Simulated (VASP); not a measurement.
# RaSe (F-43m) in VASP: a series of runs

The runs below take RaSe through single point, with PBEsol.

Program: VASP 6.6.1. These are calculated values, not measurements. Logs are shortened: lines on timing, memory, paths and dates and some standing lists are left out, and cuts for length are marked.

**1. The cell of the first run**

It takes space group F-43m (No. 216, cubic). Conventional cell: a = 7.448 Å, b = 7.448 Å, c = 7.448 Å, α = 90.00°, β = 90.00°, γ = 90.00°. Within 4.2 Å of Ra (site symmetry -43m) lie 4 Se at 3.23 Å. Within 4.2 Å of Se (site symmetry -43m) lie 4 Ra at 3.23 Å.

**2. Single point, PBEsol (51.64 Å³/atom)**

INCAR reads:

```
SYSTEM = RaSe
  PREC = Accurate
  ENCUT = 500
  EDIFF = 1E-6
  ISMEAR = 0
  SIGMA = 0.05
  LREAL = .FALSE.
  LASPH = .TRUE.
  NELM = 120
  ALGO = Normal
  ISIF = 2
  LWAVE = .FALSE.
  LCHARG = .FALSE.
  GGA = PS
  NBANDS = 15
  GGA_COMPAT = .FALSE.
```

KPOINTS reads:

```
regular mesh
0
G
  4 4 4
  0 0 0
```

POSCAR reads:

```
RaSe
1.0
    0.0000000000      3.7239322112      3.7239322112
    3.7239322112      0.0000000000      3.7239322112
    3.7239322112      3.7239322112      0.0000000000
Ra Se
1 1
Direct
    0.0000000000      0.0000000000      0.0000000000
    0.2500000000      0.2500000000      0.2500000000
```

Potentials or basis: VASP PAW PBE potentials, release 64 (Ra_sv, Se).

Command:

```console
$ cat potpaw_PBE.64/Ra_sv/POTCAR potpaw_PBE.64/Se/POTCAR > POTCAR
$ mpirun -np 1 vasp_std > vasp.out
```

OUTCAR:

```text
SYSTEM = RaSe
   PREC = Accurate
   ENCUT = 500
   EDIFF = 1E-6
   ISMEAR = 0
   LREAL = .FALSE.
   LASPH = .TRUE.
   NELM = 120
   ISIF = 2
   GGA = PS

 ion  position               nearest neighbor table
   1  0.000  0.000  0.000-   2 3.23   2 3.23   2 3.23   2 3.23
   2  0.250  0.250  0.250-   1 3.23   1 3.23   1 3.23   1 3.23

  LATTYP: Found a face centered cubic cell.
 ALAT       =     7.4478644224

  Lattice vectors:

 A1 = (   0.0000000000,   3.7239322112,   3.7239322112)
 A2 = (   3.7239322112,   0.0000000000,   3.7239322112)
 A3 = (   3.7239322112,   3.7239322112,   0.0000000000)

Analysis of symmetry for initial positions (statically):
=====================================================================
 Subroutine PRICEL returns:
 Original cell was already a primitive cell.

 Routine SETGRP: Setting up the symmetry group for a
 face centered cubic supercell.

 Subroutine GETGRP returns: Found 24 space group operations
 (whereof 24 operations were pure point group operations)
 out of a pool of 48 trial point group operations.

The static configuration has the point symmetry T_d .

Analysis of symmetry for dynamics (positions and initial velocities):
=====================================================================
 Subroutine PRICEL returns:
 Original cell was already a primitive cell.

 Routine SETGRP: Setting up the symmetry group for a
 face centered cubic supercell.

 Subroutine GETGRP returns: Found 24 space group operations
 (whereof 24 operations were pure point group operations)
 out of a pool of 48 trial point group operations.

The dynamic configuration has the point symmetry T_d .

 Subroutine INISYM returns: Found 24 space group operations
 (whereof 24 operations are pure point group operations),
 and found     1 'primitive' translations

----------------------------------------------------------------------------------------

                                     Primitive cell

  volume of cell :     103.2845

  direct lattice vectors                    reciprocal lattice vectors
     0.000000000  3.723932211  3.723932211    -0.134266676  0.134266676  0.134266676
     3.723932211  0.000000000  3.723932211     0.134266676 -0.134266676  0.134266676
     3.723932211  3.723932211  0.000000000     0.134266676  0.134266676 -0.134266676

  length of vectors
     5.266435438  5.266435438  5.266435438     0.232556705  0.232556705  0.232556705

  position of ions in fractional coordinates (direct lattice)
     0.000000000  0.000000000  0.000000000
     0.250000000  0.250000000  0.250000000

  ion indices of the primitive-cell ions
   primitive index   ion index
                 1           1
                 2           2

----------------------------------------------------------------------------------------

 KPOINTS: regular mesh

Automatic generation of k-mesh.
 Grid dimensions read from file:
 generate k-points for:    4    4    4

 Generating k-lattice:

  Cartesian coordinates                     Fractional coordinates (reciprocal lattice)
    -0.033566669  0.033566669  0.033566669     0.250000000  0.000000000  0.000000000
     0.033566669 -0.033566669  0.033566669     0.000000000  0.250000000  0.000000000
     0.033566669  0.033566669 -0.033566669     0.000000000  0.000000000  0.250000000

  Length of vectors
     0.058139176  0.058139176  0.058139176

  Shift w.r.t. Gamma in fractional coordinates (k-lattice)
     0.000000000  0.000000000  0.000000000

 Subroutine IBZKPT returns following result:
 ===========================================

 Found      8 irreducible k-points:

 Following reciprocal coordinates:
            Coordinates               Weight
  0.000000  0.000000  0.000000      1.000000
  0.250000  0.000000  0.000000      8.000000
  0.500000  0.000000  0.000000      4.000000
  0.250000  0.250000  0.000000      6.000000
  0.500000  0.250000  0.000000     24.000000
 -0.250000  0.250000  0.000000     12.000000
  0.500000  0.500000  0.000000      3.000000
 -0.250000  0.500000  0.250000      6.000000
   k-points           NKPTS =      8   k-points in BZ     NKDIM =      8   number of bands    NBANDS=     15
   number of dos      NEDOS =    301   number of ions     NIONS =      2
   total plane-waves  NPLWV =  64000
   dimension x,y,z NGX =    40 NGY =   40 NGZ =   40
   dimension x,y,z NGXF=    80 NGYF=   80 NGZF=   80
   ions per type =               1   1
   NGX,Y,Z   is equivalent  to a cutoff of  12.63, 12.63, 12.63 a.u.
   NGXF,Y,Z  is equivalent  to a cutoff of  25.25, 25.25, 25.25 a.u.
 SYSTEM =  RaSe
   PREC   = accura    normal or accurate (medium, high low for compatibility)
   ISTART =      0    job   : 0-new  1-cont  2-samecut
   ICHARG =      2    charge: 1-file 2-atom 10-const
   ISPIN  =      1    spin polarized calculation?
   LNONCOLLINEAR =      F non collinear calculations
   LSORBIT =      F    spin-orbit coupling
   LASPH  =      T    aspherical Exc in radial PAW
   ENCUT  =  500.0 eV  36.75 Ry    6.06 a.u.   9.60  9.60  9.60*2*pi/ulx,y,z
   NELM   =    120;   NELMIN=  2; NELMDL= -5     # of ELM steps
   EDIFF  = 0.1E-05   stopping-criterion for ELM
   LREAL  =      F    real-space projection
   EDIFFG = 0.1E-04   stopping-criterion for IOM
   NSW    =      0    number of steps for IOM
   IBRION =     -1    ionic relax: 0-MD 1-quasi-New 2-CG
   NFREE  =      0    steps in history (QN), initial steepest desc. (CG)
   ISIF   =      2    stress and relaxation
   ISYM   =      2    0-nonsym 1-usesym 2-fastsym
   POTIM  = 0.5000    time-step for ionic-motion
   TEBEG  =    0.0;   TEEND  =   0.0 temperature during run
   PSTRESS=    0.0 pullay stress
   NELECT =      16.0000    total number of electrons
   NUPDOWN=      -1.0000    fix difference up-down
   EMIN   =  10.00;   EMAX   =-10.00  energy-range for DOS
   EFERMI =   0.00;   METHOD = LEGACY
   ISMEAR =     0;   SIGMA  =   0.05  broadening in eV -4-tet -1-fermi 0-gaus
   EFERMI_NEDOS =   21; number of points for ismear=-14 and -15
   IALGO  =     38    algorithm
   IMIX   =      4    mixing-type and parameters
     AMIX     =   0.40;   BMIX     =  1.00
     AMIX_MAG =   1.60;   BMIX_MAG =  1.00
  volume/ion in A,a.u.               =      51.64       348.50
  Fermi-wavevector in a.u.,A,eV,Ry     =   0.879231  1.661506 10.517948  0.773047
  Thomas-Fermi vector in A             =   1.999426
   LORBIT       =      0    0 simple, 1 ext, 2 COOP (PROOUT), +10 PAW based schemes
   GGA     = PS    functional components
   LHFCALC =     F    Hartree Fock is set to
   AEXX    =    0.0000 exact exchange contribution
   IVDW    =     0    specifies the selected vdW correction
   LEPSILON=     F    determine dielectric tensor
   LRPA    =     F    only Hartree local field effects (RPA)
 non-spin polarized calculation
 Gauss-broadening in eV      SIGMA  =   0.05
  energy-cutoff  :      500.00
  volume of cell :      103.28
 maximum number of plane-waves:      2685
 NGX is ok and might be reduce to    40
   NGX = 19   NGY = 19   NGZ = 19

 number of electron      15.9999998 magnetization

 Free energy of the ion-electron system (eV)
  ---------------------------------------------------
  ext. energy  EPLUGINS =         0.00000000
  ---------------------------------------------------
  free energy    TOTEN  =        -8.67669596 eV

  energy without entropy =       -8.67669596  energy(sigma->0) =       -8.67669596

 E-fermi :   0.5832     XC(G=0):  -7.2602

 val. band max:        0.2463773602   @ k =  -0.2500   0.5000   0.2500
 cond. band min:       2.1419675170   @ k =   0.0000   0.0000   0.0000
 fundamental gap:      1.8955901567
 Fermi energy:         0.5832263182

 k-point     1 :       0.0000    0.0000    0.0000
  band No.  band energies     occupation
      1     -28.1294      2.00000
      2     -10.1851      2.00000
      3      -9.8689      2.00000
      4      -9.8689      2.00000
      5      -9.8689      2.00000
      6      -0.4330      2.00000
      7      -0.4330      2.00000
      8      -0.4330      2.00000
      9       2.1420      0.00000
     10       5.2231      0.00000
     11       5.2231      0.00000
     12       6.6846      0.00000
     13       6.6846      0.00000
     14       6.6846      0.00000
     15       9.4300      0.00000

 k-point     2 :       0.2500    0.0000    0.0000
  band No.  band energies     occupation
      1     -28.1265      2.00000
      2     -10.7484      2.00000
      3      -9.8903      2.00000
      4      -9.8903      2.00000
      5      -9.2834      2.00000
      6      -0.6038      2.00000
      7      -0.2992      2.00000
      8      -0.2992      2.00000
      9       3.3244      0.00000
     10       4.9157      0.00000
     11       4.9157      0.00000
     12       6.1543      0.00000
     13       7.0358      0.00000
     14       7.5167      0.00000
     15       7.5167      0.00000

 k-point     3 :       0.5000    0.0000    0.0000
  band No.  band energies     occupation
      1     -28.1236      2.00000
      2     -11.0230      2.00000
      3      -9.9115      2.00000
      4      -9.9115      2.00000
      5      -8.9964      2.00000
      6      -0.5044      2.00000
      7      -0.1766      2.00000
      8      -0.1766      2.00000
      9       4.3195      0.00000
     10       4.7100      0.00000
     11       5.2812      0.00000
     12       5.2812      0.00000
     13       6.4538      0.00000
     14       6.4538      0.00000
     15       8.1053      0.00000
[... 55 lines left out ...]
 k-point     7 :       0.5000    0.5000    0.0000
  band No.  band energies     occupation
      1     -28.1217      2.00000
      2     -11.1345      2.00000
      3      -9.9736      2.00000
      4      -9.9736      2.00000
      5      -8.7647      2.00000
      6      -1.0081      2.00000
      7       0.2408      2.00000
      8       0.2408      2.00000
      9       3.4782      0.00000
     10       4.4373      0.00000
     11       6.3997      0.00000
     12       6.3997      0.00000
     13       6.6080      0.00000
     14       7.4577      0.00000
     15       8.1063      0.00000

 k-point     8 :      -0.2500    0.5000    0.2500
  band No.  band energies     occupation
      1     -28.1217      2.00000
      2     -11.1179      2.00000
      3     -10.0197      2.00000
      4      -9.9759      2.00000
      5      -8.7311      2.00000
      6      -0.6169      2.00000
      7      -0.2351      2.00000
      8       0.2464      2.00000
      9       3.4587      0.00000
     10       4.3790      0.00000
     11       5.9955      0.00000
     12       6.2913      0.00000
     13       7.3491      0.00000
     14       7.7317      0.00000
     15       7.7617      0.00000

------------------------ aborting loop because EDIFF is reached ----------------------------------------

  FORCE on cell =-STRESS in cart. coord.  units (eV):
  Direction    XX          YY          ZZ          XY          YZ          ZX
  --------------------------------------------------------------------------------------
  -------------------------------------------------------------------------------------
  Total       -0.1906684     -0.1906684     -0.1906684      0.0000000     -0.0000000      0.0000000
  in kB       -2.9576990     -2.9576990     -2.9576990      0.0000000     -0.0000000      0.0000000
  external PRESSURE =      -2.9576990 kB  Pullay stress =       0.0000000 kB

 VOLUME and BASIS-vectors are now :
 -----------------------------------------------------------------------------
  energy-cutoff  :      500.00
  volume of cell :      103.28
      direct lattice vectors                 reciprocal lattice vectors
     0.000000000  3.723932211  3.723932211    -0.134266676  0.134266676  0.134266676
     3.723932211  0.000000000  3.723932211     0.134266676 -0.134266676  0.134266676
     3.723932211  3.723932211  0.000000000     0.134266676  0.134266676 -0.134266676

 POSITION                                       TOTAL-FORCE (eV/Angst)
 -----------------------------------------------------------------------------------
      0.00000      0.00000      0.00000        -0.000000     -0.000000     -0.000000
      1.86197      1.86197      1.86197         0.000000      0.000000      0.000000
 -----------------------------------------------------------------------------------
    total drift:                                0.000000      0.000000      0.000000

  FREE ENERGIE OF THE ION-ELECTRON SYSTEM (eV)
  ---------------------------------------------------
  free  energy   TOTEN  =        -8.6766959589 eV

  energy  without entropy=       -8.6766959589  energy(sigma->0) =       -8.67669596
```

Run time: 41 s. Hardware: 1 thread of AMD EPYC 7R43 (Zen 3), shared host; peak memory 0.21 GiB.

What came out:

- Free energy: -8.6767 eV
- Pressure: -0.3 GPa
- Band gap on the k mesh: 1.90 eV (least direct gap 2.58 eV)

Levels at points of the mesh, in eV from the valence-band top:
```csv
k point,band 4,band 5,band 6,band 7,band 8,band 9,band 10,band 11,band 12,band 13
"(0.00, 0.00, 0.00)",-10.12,-10.12,-0.68,-0.68,-0.68,1.90,4.98,4.98,6.44,6.44
"(0.50, 0.00, 0.00)",-10.16,-9.24,-0.75,-0.42,-0.42,4.07,4.46,5.03,5.03,6.21
"(0.50, 0.50, 0.00)",-10.22,-9.01,-1.25,-0.01,-0.01,3.23,4.19,6.15,6.15,6.36
```

Caveat: the PAW data sets were made with another functional, which shifts forces and pressure a little; spin-orbit coupling is left out, which moves the levels of the heavy elements.

**3. Single point, PBEsol (50.94 Å³/atom)**

This run uses another cell than the first one, of 50.94 Å³/atom.

INCAR reads:

```
PREC     = Accurate       # precision mode
ENCUT    = 500            # plane-wave cutoff, eV
EDIFF    = 1E-6           # SCF threshold, eV
ISMEAR   = 0              # smearing method
SIGMA    = 0.05           # smearing width, eV
LREAL    = False          # projectors in reciprocal space
LASPH    = True           # aspherical terms in the spheres
NELM     = 120            # most SCF steps
ALGO     = Normal         # electronic algorithm
ISIF     = 2              # what is computed and relaxed
LWAVE    = False          # write WAVECAR
LCHARG   = True           # write CHGCAR
GGA      = PS             # functional
LELF     = True           # ELF
LVHAR    = True         
NBANDS   = 15             # bands
GGA_COMPAT= False
```

KPOINTS reads:

```
Automatic mesh
0
Gamma
  4 4 4
```

POSCAR reads:

```
RaSe
1.0
    0.0000000000      3.7070114658      3.7070114658
    3.7070114658      0.0000000000      3.7070114658
    3.7070114658      3.7070114658      0.0000000000
Ra Se
1 1
Direct
    0.0000000000      0.0000000000      0.0000000000
    0.2500000000      0.2500000000      0.2500000000
```

Potentials or basis: VASP PAW PBE potentials, release 64 (Ra_sv, Se).

Command:

```console
$ cat potpaw_PBE.64/Ra_sv/POTCAR potpaw_PBE.64/Se/POTCAR > POTCAR
$ mpirun -np 1 vasp_std > vasp.out
```

Wall time 36 s (1 thread of AMD EPYC 7R43 (Zen 3), shared host); peak memory 0.21 GiB.

Results (log left out):

| Property | Result |
| --- | --- |
| Free energy | -8.6778 eV |
| Pressure | 0.0 GPa |
| Band gap on the k mesh | 1.90 eV (least direct gap 2.61 eV) |

Levels at points of the mesh, in eV from the valence-band top:
| k point | band 6 | band 7 | band 8 | band 9 | band 10 | band 11 |
| --- | --- | --- | --- | --- | --- | --- |
| (0.00, 0.00, 0.00) | -0.70 | -0.70 | -0.70 | 1.90 | 4.99 | 4.99 |
| (0.50, 0.00, 0.00) | -0.76 | -0.44 | -0.44 | 4.09 | 4.48 | 5.05 |
| (0.50, 0.50, 0.00) | -1.29 | -0.01 | -0.01 | 3.23 | 4.20 | 6.18 |

Caveat: the PAW data sets were made with another functional, which shifts forces and pressure a little; spin-orbit coupling is left out, which moves the levels of the heavy elements. A k mesh can miss the band edges.
